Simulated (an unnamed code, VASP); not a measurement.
**LaN in VASP and in the unnamed code**

```
La N
1.0
     4.13622    0.00000    0.00000
    -2.06811    3.58207    0.00000
     0.00000    0.00000    5.92259
La N
2 2
Cartesian
  -0.0166 2.3886 5.9394
  2.0442 1.1942 2.8719
  0.0189 2.3767 2.3876
  2.0238 1.1618 5.3667
```

Alike in both runs: task single point; functional LDA; k mesh 6 × 6 × 4; no spin polarisation.

|  | VASP | unnamed code |
| --- | --- | --- |
| version | VASP 6.6.1 | unnamed code |
| potentials or method | VASP PAW LDA potentials, release 64 (La, N), cutoff 520 eV | plane waves, PAW |
| occupations | gaussian, width 0.01 eV | fixed |
| valence electrons in the cell | 32 | 32 |

|  | VASP | unnamed code | unnamed code less VASP |
| --- | --- | --- | --- |
| rms of the force components (eV/Å) | 0.421 | 0.421 | -0.0003 |

LDA's correlation is that of Perdew and Zunger in VASP and of Perdew and Wang (1992) in the unnamed code. Atom by atom the forces differ by 0.001 eV/Å (rms over components).

Spin-orbit coupling is off throughout.
